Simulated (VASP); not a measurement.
Here is a VASP 6.6.1 calculation.

INCAR

```
PREC     = Accurate       # precision mode
ENCUT    = 500            # plane-wave cutoff, eV
EDIFF    = 1E-6           # SCF threshold, eV
ISMEAR   = 0              # smearing method
SIGMA    = 0.02           # smearing width, eV
LREAL    = False          # projectors in reciprocal space
LASPH    = True           # aspherical terms in the spheres
NELM     = 120            # most SCF steps
ALGO     = Normal         # electronic algorithm
ISIF     = 2              # what is computed and relaxed
LWAVE    = False          # write WAVECAR
LCHARG   = False          # write CHGCAR
NBANDS   = 15             # bands
GGA_COMPAT= False
```

File KPOINTS:

```
Automatic mesh
0
Gamma
  6 6 6
```

File POSCAR:

```
KBr
1.0
    0.0000000000      3.1871868195      3.1871868195
    3.1871868195      0.0000000000      3.1871868195
    3.1871868195      3.1871868195      0.0000000000
K Br
1 1
Direct
    0.0000000000      0.0000000000      0.0000000000
    0.5000000000      0.5000000000      0.5000000000
```

Potentials or basis: VASP PAW LDA potentials, release 64 (K_sv, Br).

Command:

```sh
$ cat potpaw_LDA.64/K_sv/POTCAR potpaw_LDA.64/Br/POTCAR > POTCAR
$ mpirun -np 1 vasp_std > vasp.out
```

Question: What does it give for the pressure?

Answer: 0.1 GPa.

Question: Predict the band gap on the k mesh.

Answer: 4.33 eV.

As with any semilocal functional, this LDA gap is likely too small.

Timing: the LDA single point behind this (2 atoms in its input) took 7.9 s on one MPI rank of Intel Xeon (Emerald Rapids). The host was shared, so the time is rough.
